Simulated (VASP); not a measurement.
Set up this calculation in VASP 6.6.1, as the native input.

```
Task                   : single point
Functional             : LDA
Potentials or basis    : VASP PAW LDA potentials, release 64 (Si, O)
Cutoff                 : 520 eV
k mesh                 : 2 × 2 × 2
Occupations            : fermi-dirac, width 0.02 eV
Spin                   : no spin polarisation
Dipole correction      : no
Further INCAR settings : LREAL = Auto; ALGO = Normal; EDIFF = 1e-07; NBANDS = 160
```

The structure of Si17O32 (a cell with a defect) lies in POSCAR:

```
Si17O32
1.0
   -8.5229900000     -4.8941960000      0.0000000000
    8.5229900000     -4.8941960000      0.0000000000
   -5.4296400000      0.0000000000      8.1232040000
Si O
17 32
Direct
    0.3446769740      0.4920692454      0.2650678230
    0.1976257790      0.5325043588      0.6539414743
    0.1876158264      0.6141706161      0.1685788022
    0.2763553079      0.3877782904      0.8084987155
    0.6506055005      0.5113422433      0.7170200330
    0.8131618877      0.4329672007      0.8588975483
    0.7957966589      0.4230347896      0.3449131648
    0.7089290304      0.6015211436      0.2420719706
    0.8936104653     -0.0179201579      0.2752362245
    0.6982374628      0.0592311796      0.6461120514
    0.6641521776      0.0274220871      0.1827111568
    0.7576968995      0.8886204936      0.8040423459
    0.1214127485      0.9943374176      0.7406067852
    0.3387918565      0.9078684734      0.8021957838
    0.3004165237      0.9567051771      0.3651884158
    0.2782754883      0.1451239833      0.1306257974
    0.4064805450      0.2567131645      0.4258172022
    0.7869526022      0.4933802656      0.0507558348
    0.7599969831      0.4348264363      0.5298278856
    1.0098694625      0.5227622506      0.7826099160
    0.7119014517      0.5104034989      0.8398779595
    0.9286709904      0.8992901293      0.7988719722
    0.1976584428      0.8065310093      0.2409763438
    0.1466198622      0.1999334839      0.8179900443
    0.0892568237      0.0199541682      0.1835359545
    0.2333028486      0.3865742466      0.6655009526
    0.2283842296      0.5407308610      0.9687064365
    0.7506802779      0.2416584024      0.7700163630
    0.2271543771      0.5137436172      0.4655552169
    0.3237102238      0.6115404282      0.2122192179
   -0.0068961420      0.5091032461      0.2581124394
    0.7298113006      0.5591848900      0.3636249933
    0.8287438462      0.7963851842      0.2733896625
    0.3745313903      0.0346062903     -0.0219863985
    0.1946379447      0.9131435990      0.5398362518
    0.5080866389     -0.0143181016      0.6644914987
    0.1836562315      0.9378558616      0.8281830667
    0.4511999150      0.3943526538      0.7474144439
    0.7102112103      0.2287172674      0.2633566755
    0.6631423240      0.6847603754      0.7327650518
    0.5277493730      0.5689782611      0.2582847852
    0.7682342233      0.9729097766      0.6949351512
    0.6770273665      0.9723344490      0.9949645485
    0.3289564236      0.7104788585      0.7276931615
    0.8149088976      0.0831752821      0.4686943723
    0.8111208002     -0.0100903551      0.1664614110
    0.4819619853      0.9352881616      0.2842351368
    0.3659372170      0.2528773953      0.2723186565
    0.2539568009      0.3105281523      0.1475156847
```

These files were run (other wordings do the same):

INCAR

```
PREC = Accurate ; ENCUT = 520
EDIFF = 1E-7 ; ISMEAR = -1
SIGMA = 0.02 ; LREAL = Auto
LASPH = T ; NELM = 80
ALGO = Normal ; ISIF = 2
LWAVE = F ; LCHARG = F
NBANDS = 160 ; KPAR = 2
NCORE = 2
```

KPOINTS

```
regular mesh
0
Gamma
  2 2 2
```

Potentials or basis: VASP PAW LDA potentials, release 64 (Si, O).

Command:

```bash
$ cat potpaw_LDA.64/Si/POTCAR potpaw_LDA.64/O/POTCAR > POTCAR
$ mpirun -np 4 vasp_std > vasp.out
```

It gave:

The pressure is -0.5 GPa and the largest force is 5.228 eV/Å. The band gap on the k mesh is 2.22 eV.

It took 7.6 min on 4 MPI ranks on Intel(R) Xeon(R) Platinum 8488C (Sapphire Rapids), on a shared host, peak memory 0.6 GiB a rank.
